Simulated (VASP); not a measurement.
# BeTe in VASP: notebook

Runs on BeTe. Level: PBE. Tasks: single point.

Everything below comes from runs of VASP 6.6.1. Logs are shortened: lines on timing, memory, paths and dates and some standing lists are left out, and cuts for length are marked.

## 1. The cell of the first run

The structure is cubic, space group F-43m (No. 216). Conventional cell: a = 5.657 Å, b = 5.657 Å, c = 5.657 Å, α = 90.00°, β = 90.00°, γ = 90.00°. Be (site symmetry -43m) has 4 Te at 2.45 Å within 3.2 Å. Te (site symmetry -43m) has 4 Be at 2.45 Å within 3.2 Å.

## 2. Single point, PBE

Contents of INCAR:

```
ALGO = Normal ; EDIFF = 1E-7
ENCUT = 520 ; GGA = PE
ISIF = 2 ; ISMEAR = 0
LASPH = T ; LCHARG = F
LREAL = F ; LWAVE = F
NBANDS = 11 ; NELM = 80
PREC = Accurate ; SIGMA = 0.01
```

Contents of KPOINTS:

```
k-points
0
Gamma
  4 4 4
```

Contents of POSCAR:

```
BeTe
1.0
    0.0000000000      2.8286236274      2.8286236274
    2.8286236274      0.0000000000      2.8286236274
    2.8286236274      2.8286236274      0.0000000000
Be Te
1 1
Direct
    0.0000000000      0.0000000000      0.0000000000
    0.2500000000      0.2500000000      0.2500000000
```

Potentials or basis: VASP PAW PBE potentials, release 64 (Be, Te).

Run with:

```sh
$ cat potpaw_PBE.64/Be/POTCAR potpaw_PBE.64/Te/POTCAR > POTCAR
$ mpirun -np 1 vasp_std > vasp.out
```

OUTCAR:

```text
EDIFF = 1E-7
   ENCUT = 520
   GGA = PE
   ISIF = 2
   ISMEAR = 0
   LASPH = T
   LREAL = F
   NELM = 80
   PREC = Accurate

 ion  position               nearest neighbor table
   1  0.000  0.000  0.000-   2 2.45   2 2.45   2 2.45   2 2.45
   2  0.250  0.250  0.250-   1 2.45   1 2.45   1 2.45   1 2.45

  LATTYP: Found a face centered cubic cell.
 ALAT       =     5.6572472548

  Lattice vectors:

 A1 = (   0.0000000000,   2.8286236274,   2.8286236274)
 A2 = (   2.8286236274,   0.0000000000,   2.8286236274)
 A3 = (   2.8286236274,   2.8286236274,   0.0000000000)

Analysis of symmetry for initial positions (statically):
=====================================================================
 Subroutine PRICEL returns:
 Original cell was already a primitive cell.

 Routine SETGRP: Setting up the symmetry group for a
 face centered cubic supercell.

 Subroutine GETGRP returns: Found 24 space group operations
 (whereof 24 operations were pure point group operations)
 out of a pool of 48 trial point group operations.

The static configuration has the point symmetry T_d .

Analysis of symmetry for dynamics (positions and initial velocities):
=====================================================================
 Subroutine PRICEL returns:
 Original cell was already a primitive cell.

 Routine SETGRP: Setting up the symmetry group for a
 face centered cubic supercell.

 Subroutine GETGRP returns: Found 24 space group operations
 (whereof 24 operations were pure point group operations)
 out of a pool of 48 trial point group operations.

The dynamic configuration has the point symmetry T_d .

 Subroutine INISYM returns: Found 24 space group operations
 (whereof 24 operations are pure point group operations),
 and found     1 'primitive' translations

----------------------------------------------------------------------------------------

                                     Primitive cell

  volume of cell :      45.2643

  direct lattice vectors                    reciprocal lattice vectors
     0.000000000  2.828623627  2.828623627    -0.176764415  0.176764415  0.176764415
     2.828623627  0.000000000  2.828623627     0.176764415 -0.176764415  0.176764415
     2.828623627  2.828623627  0.000000000     0.176764415  0.176764415 -0.176764415

  length of vectors
     4.000277897  4.000277897  4.000277897     0.306164947  0.306164947  0.306164947

  position of ions in fractional coordinates (direct lattice)
     0.000000000  0.000000000  0.000000000
     0.250000000  0.250000000  0.250000000

  ion indices of the primitive-cell ions
   primitive index   ion index
                 1           1
                 2           2

----------------------------------------------------------------------------------------

 KPOINTS: k-points

Automatic generation of k-mesh.
 Grid dimensions read from file:
 generate k-points for:    4    4    4

 Generating k-lattice:

  Cartesian coordinates                     Fractional coordinates (reciprocal lattice)
    -0.044191104  0.044191104  0.044191104     0.250000000  0.000000000  0.000000000
     0.044191104 -0.044191104  0.044191104     0.000000000  0.250000000  0.000000000
     0.044191104  0.044191104 -0.044191104     0.000000000  0.000000000  0.250000000

  Length of vectors
     0.076541237  0.076541237  0.076541237

  Shift w.r.t. Gamma in fractional coordinates (k-lattice)
     0.000000000  0.000000000  0.000000000

 Subroutine IBZKPT returns following result:
 ===========================================

 Found      8 irreducible k-points:

 Following reciprocal coordinates:
            Coordinates               Weight
  0.000000  0.000000  0.000000      1.000000
  0.250000  0.000000  0.000000      8.000000
  0.500000  0.000000  0.000000      4.000000
  0.250000  0.250000  0.000000      6.000000
  0.500000  0.250000  0.000000     24.000000
 -0.250000  0.250000  0.000000     12.000000
  0.500000  0.500000  0.000000      3.000000
 -0.250000  0.500000  0.250000      6.000000
   k-points           NKPTS =      8   k-points in BZ     NKDIM =      8   number of bands    NBANDS=     11
   number of dos      NEDOS =    301   number of ions     NIONS =      2
   total plane-waves  NPLWV =  27000
   dimension x,y,z NGX =    30 NGY =   30 NGZ =   30
   dimension x,y,z NGXF=    60 NGYF=   60 NGZF=   60
   ions per type =               1   1
   NGX,Y,Z   is equivalent  to a cutoff of  12.47, 12.47, 12.47 a.u.
   NGXF,Y,Z  is equivalent  to a cutoff of  24.94, 24.94, 24.94 a.u.
 SYSTEM =  unknown system
   PREC   = accura    normal or accurate (medium, high low for compatibility)
   ISTART =      0    job   : 0-new  1-cont  2-samecut
   ICHARG =      2    charge: 1-file 2-atom 10-const
   ISPIN  =      1    spin polarized calculation?
   LNONCOLLINEAR =      F non collinear calculations
   LSORBIT =      F    spin-orbit coupling
   LASPH  =      T    aspherical Exc in radial PAW
   ENCUT  =  520.0 eV  38.22 Ry    6.18 a.u.   7.44  7.44  7.44*2*pi/ulx,y,z
   NELM   =     80;   NELMIN=  2; NELMDL= -5     # of ELM steps
   EDIFF  = 0.1E-06   stopping-criterion for ELM
   LREAL  =      F    real-space projection
   EDIFFG = 0.1E-05   stopping-criterion for IOM
   NSW    =      0    number of steps for IOM
   IBRION =     -1    ionic relax: 0-MD 1-quasi-New 2-CG
   NFREE  =      0    steps in history (QN), initial steepest desc. (CG)
   ISIF   =      2    stress and relaxation
   ISYM   =      2    0-nonsym 1-usesym 2-fastsym
   POTIM  = 0.5000    time-step for ionic-motion
   TEBEG  =    0.0;   TEEND  =   0.0 temperature during run
   PSTRESS=    0.0 pullay stress
   NELECT =       8.0000    total number of electrons
   NUPDOWN=      -1.0000    fix difference up-down
   EMIN   =  10.00;   EMAX   =-10.00  energy-range for DOS
   EFERMI =   0.00;   METHOD = LEGACY
   ISMEAR =     0;   SIGMA  =   0.01  broadening in eV -4-tet -1-fermi 0-gaus
   EFERMI_NEDOS =   21; number of points for ismear=-14 and -15
   IALGO  =     38    algorithm
   IMIX   =      4    mixing-type and parameters
     AMIX     =   0.40;   BMIX     =  1.00
     AMIX_MAG =   1.60;   BMIX_MAG =  1.00
  volume/ion in A,a.u.               =      22.63       152.73
  Fermi-wavevector in a.u.,A,eV,Ry     =   0.918727  1.736142 11.484116  0.844059
  Thomas-Fermi vector in A             =   2.043841
   LORBIT       =      0    0 simple, 1 ext, 2 COOP (PROOUT), +10 PAW based schemes
   GGA     = PE    functional components
   LHFCALC =     F    Hartree Fock is set to
   AEXX    =    0.0000 exact exchange contribution
   IVDW    =     0    specifies the selected vdW correction
   LEPSILON=     F    determine dielectric tensor
   LRPA    =     F    only Hartree local field effects (RPA)
 non-spin polarized calculation
 Gauss-broadening in eV      SIGMA  =   0.01
  energy-cutoff  :      520.00
  volume of cell :       45.26
 maximum number of plane-waves:      1243
 NGX is ok and might be reduce to    30
   NGX = 15   NGY = 15   NGZ = 15

 number of electron       8.0000000 magnetization

 Free energy of the ion-electron system (eV)
  ---------------------------------------------------
  ext. energy  EPLUGINS =         0.00000000
  ---------------------------------------------------
  free energy    TOTEN  =        -7.54720715 eV

  energy without entropy =       -7.54720715  energy(sigma->0) =       -7.54720715

 E-fermi :   5.0867     XC(G=0):  -8.9893

 val. band max:        4.9691443983   @ k =   0.0000   0.0000   0.0000
 cond. band min:       6.9658288668   @ k =   0.5000   0.5000   0.0000
 fundamental gap:      1.9966844685
 Fermi energy:         5.0866544616

 k-point     1 :       0.0000    0.0000    0.0000
  band No.  band energies     occupation
      1      -7.2384      2.00000
      2       4.9691      2.00000
      3       4.9691      2.00000
      4       4.9691      2.00000
      5       8.5773      0.00000
      6       8.5773      0.00000
      7       8.5773      0.00000
      8       8.6914      0.00000
      9      13.2604      0.00000
     10      15.1753      0.00000
     11      15.1753      0.00000

 k-point     2 :       0.2500    0.0000    0.0000
  band No.  band energies     occupation
      1      -6.6939      2.00000
      2       1.6914      2.00000
      3       4.3078      2.00000
      4       4.3078      2.00000
      5       8.2455      0.00000
      6       9.4403      0.00000
      7       9.4403      0.00000
      8      11.9268      0.00000
      9      13.9878      0.00000
     10      13.9878      0.00000
     11      14.0016      0.00000

 k-point     3 :       0.5000    0.0000    0.0000
  band No.  band energies     occupation
      1      -5.9240      2.00000
      2      -0.4935      2.00000
      3       3.8563      2.00000
      4       3.8563      2.00000
      5       8.0023      0.00000
      6       9.5530      0.00000
      7       9.5530      0.00000
      8      12.7852      0.00000
      9      15.8436      0.00000
     10      16.4130      0.00000
     11      16.4130      0.00000

 k-point     4 :       0.2500    0.2500    0.0000
  band No.  band energies     occupation
      1      -6.5083      2.00000
      2       2.0956      2.00000
      3       3.3195      2.00000
      4       3.3195      2.00000
      5       7.5816      0.00000
      6       9.3491      0.00000
      7      11.3664      0.00000
      8      11.3664      0.00000
      9      13.5370      0.00000
     10      15.6974      0.00000
     11      16.1420      0.00000

 k-point     5 :       0.5000    0.2500    0.0000
  band No.  band energies     occupation
      1      -5.7167      2.00000
      2       0.1854      2.00000
      3       2.0265      2.00000
      4       2.9856      2.00000
      5       7.9372      0.00000
      6      10.4755      0.00000
      7      11.4342      0.00000
      8      11.7746      0.00000
      9      15.2741      0.00000
     10      16.6824      0.00000
     11      17.2527      0.00000

 k-point     6 :      -0.2500    0.2500    0.0000
  band No.  band energies     occupation
      1      -5.9929      2.00000
      2       0.6670      2.00000
      3       1.8519      2.00000
      4       3.7841      2.00000
      5       8.7076      0.00000
      6      10.4674      0.00000
      7      11.0931      0.00000
      8      11.5476      0.00000
      9      13.3643      0.00000
     10      14.7824      0.00000
     11      17.2676      0.00000

 k-point     7 :       0.5000    0.5000    0.0000
  band No.  band energies     occupation
      1      -5.4436      2.00000
      2      -0.0819      2.00000
      3       2.3692      2.00000
      4       2.3692      2.00000
      5       6.9658      0.00000
      6       7.6437      0.00000
      7      14.5812      0.00000
      8      14.5812      0.00000
      9      16.4280      0.00000
     10      17.8380      0.00000
     11      18.3256      0.00000

 k-point     8 :      -0.2500    0.5000    0.2500
  band No.  band energies     occupation
      1      -5.4114      2.00000
      2       0.4346      2.00000
      3       1.3412      2.00000
      4       1.8203      2.00000
      5      10.2431      0.00000
      6      10.4854      0.00000
      7      10.5164      0.00000
      8      11.0846      0.00000
      9      15.7800      0.00000
     10      16.5807      0.00000
     11      17.7245      0.00000

------------------------ aborting loop because EDIFF is reached ----------------------------------------

  FORCE on cell =-STRESS in cart. coord.  units (eV):
  Direction    XX          YY          ZZ          XY          YZ          ZX
  --------------------------------------------------------------------------------------
  -------------------------------------------------------------------------------------
  Total        0.2181158      0.2181158      0.2181158      0.0000000      0.0000000      0.0000000
  in kB        7.7204433      7.7204433      7.7204433      0.0000000      0.0000000      0.0000000
  external PRESSURE =       7.7204433 kB  Pullay stress =       0.0000000 kB

 VOLUME and BASIS-vectors are now :
 -----------------------------------------------------------------------------
  energy-cutoff  :      520.00
  volume of cell :       45.26
      direct lattice vectors                 reciprocal lattice vectors
     0.000000000  2.828623627  2.828623627    -0.176764415  0.176764415  0.176764415
     2.828623627  0.000000000  2.828623627     0.176764415 -0.176764415  0.176764415
     2.828623627  2.828623627  0.000000000     0.176764415  0.176764415 -0.176764415

 POSITION                                       TOTAL-FORCE (eV/Angst)
 -----------------------------------------------------------------------------------
      0.00000      0.00000      0.00000        -0.000000      0.000000     -0.000000
      1.41431      1.41431      1.41431         0.000000     -0.000000      0.000000
 -----------------------------------------------------------------------------------
    total drift:                                0.000000      0.000000      0.000000

  FREE ENERGIE OF THE ION-ELECTRON SYSTEM (eV)
  ---------------------------------------------------
  free  energy   TOTEN  =        -7.5472071460 eV

  energy  without entropy=       -7.5472071460  energy(sigma->0) =       -7.54720715
```

Wall time 4 s (1 thread of Intel Xeon 6975P-C (Granite Rapids), shared host); peak memory 0.16 GiB.

Results:

- Free energy: -7.5472 eV
- Pressure: 0.8 GPa
- Band gap on the k mesh: 2.00 eV, indirect (least direct gap 3.61 eV)

Caveat: the k points lie up to 0.48 Å⁻¹ apart; spin-orbit coupling is left out, which moves the levels of the heavy elements. A k mesh can miss the band edges.

## 3. Single point, PBE (strain +0.5%)

Contents of INCAR:

```
  ALGO = Normal
  EDIFF = 1E-6
  ENCUT = 520
  GGA = PE
  ISIF = 2
  ISMEAR = 0
  LASPH = T
  LCHARG = T
  LELF = T
  LREAL = F
  LVHAR = T
  LWAVE = F
  NBANDS = 11
  NELM = 100
  PREC = Accurate
  SIGMA = 0.01
```

KPOINTS is that of step 2.

Contents of POSCAR:

```
BeTe
1.0
    0.0000000000      2.8427667455      2.8427667455
    2.8427667455      0.0000000000      2.8427667455
    2.8427667455      2.8427667455      0.0000000000
Be Te
1 1
Direct
    0.0000000000      0.0000000000      0.0000000000
    0.2500000000      0.2500000000      0.2500000000
```

Potentials or basis: VASP PAW PBE potentials, release 64 (Be, Te).

Run with:

```sh
$ cat potpaw_PBE.64/Be/POTCAR potpaw_PBE.64/Te/POTCAR > POTCAR
$ mpirun -np 1 vasp_std > vasp.out
```

It took 5.7 s on 1 thread of Intel Xeon 6975P-C (Granite Rapids), shared host; peak memory 0.16 GiB.

It converged, with:

| Property | Result |
| --- | --- |
| Free energy | -7.5486 eV |
| Pressure | -0.1 GPa |
| Band gap on the k mesh | 2.03 eV, indirect (least direct gap 3.61 eV) |

Levels at points of the mesh, in eV from the valence-band top:
| k point | band 1 | band 2 | band 3 | band 4 | band 5 | band 6 | band 7 | band 8 |
| --- | --- | --- | --- | --- | --- | --- | --- | --- |
| (0.00, 0.00, 0.00) | -12.11 | 0.00 | 0.00 | 0.00 | 3.61 | 3.62 | 3.62 | 3.62 |
| (0.50, 0.00, 0.00) | -10.83 | -5.37 | -1.09 | -1.09 | 2.99 | 4.59 | 4.59 | 7.82 |
| (0.50, 0.50, 0.00) | -10.37 | -4.97 | -2.55 | -2.55 | 2.03 | 2.69 | 9.52 | 9.52 |

Caveat: the k points lie up to 0.48 Å⁻¹ apart; the cell differs from its parent crystal (strain +0.5%); spin-orbit coupling is left out, which moves the levels of the heavy elements. A k mesh can miss the band edges.

## 4. Single point, PBE (strain -1.0%)

Contents of INCAR:

```
SYSTEM = BeTe
PREC = Accurate ; ENCUT = 520
EDIFF = 1E-7 ; ISMEAR = 0
SIGMA = 0.01 ; LREAL = .FALSE.
LASPH = .TRUE. ; NELM = 60
ALGO = Normal ; ISIF = 2
LWAVE = .FALSE. ; LCHARG = .FALSE.
GGA = PE ; NBANDS = 11
```

Contents of KPOINTS:

```
Automatic mesh
0
G
  4 4 4
  0 0 0
```

Contents of POSCAR:

```
BeTe
1.0
    0.0000000000      2.8003373911      2.8003373911
    2.8003373911      0.0000000000      2.8003373911
    2.8003373911      2.8003373911      0.0000000000
Be Te
1 1
Direct
    0.0000000000      0.0000000000      0.0000000000
    0.2500000000      0.2500000000      0.2500000000
```

Run with:

```sh
$ cat potpaw_PBE.64/Be/POTCAR potpaw_PBE.64/Te/POTCAR > POTCAR
$ mpirun -np 1 vasp_std > vasp.out
```

Wall time 6.9 s (1 thread of Intel Xeon 6975P-C (Granite Rapids), shared host); peak memory 0.16 GiB.

The run converged. Its results:

```
Free energy            : -7.5330 eV
Pressure               : 2.7 GPa
Band gap on the k mesh : 1.92 eV, indirect (least direct gap 3.58 eV)
```

Levels at points of the mesh, in eV from the valence-band top:
| k point | band 2 | band 3 | band 4 | band 5 | band 6 | band 7 |
| --- | --- | --- | --- | --- | --- | --- |
| (0.00, 0.00, 0.00) | 0.00 | 0.00 | 0.00 | 3.58 | 3.58 | 3.58 |
| (0.50, 0.00, 0.00) | -5.66 | -1.16 | -1.16 | 3.11 | 4.57 | 4.57 |
| (0.50, 0.50, 0.00) | -5.21 | -2.71 | -2.71 | 1.92 | 2.63 | 9.80 |

Caveat: the k points lie up to 0.49 Å⁻¹ apart; the cell differs from its parent crystal (strain -1.0%); spin-orbit coupling is left out, which moves the levels of the heavy elements. A k mesh can miss the band edges.

(Continued in part 2 of 2.)
